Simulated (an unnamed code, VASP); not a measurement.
**Ga: VASP beside the unnamed code**

```xyz
2
Lattice="1.3830 -4.0265 0.0000 1.3830 4.0265 0.0000 -0.1174 0.0000 3.3299" Properties=species:S:1:pos:R:3 pbc="T T T"
Ga    1.3536   -2.9716    0.8325
Ga    1.2949    2.9716    2.4974
```

Alike in both runs: task relaxation of cell and atoms; functional RPBE; k mesh 12 × 12 × 10; occupations fermi-dirac, width 0.1 eV; no spin polarisation.

|  | VASP | unnamed code |
| --- | --- | --- |
| version | VASP 6.6.1 | unnamed code |
| potentials or method | VASP PAW PBE potentials, release 64 (Ga_d) | plane waves (420 eV) with PAW, scalar-relativistic |
| plane-wave cutoff (eV) | 600 | 420 |
| valence electrons in the cell | 26 | 26 |

|  | VASP | unnamed code | unnamed code less VASP |
| --- | --- | --- | --- |
| relaxed volume (Å³/atom) | 19.99 | 19.91 | -0.075 |
| relaxed length of the cell vector where the two differ most in proportion (Å) | 4.546 | 4.522 | -0.0248 |

VASP's potentials were made for PBE, not for RPBE.
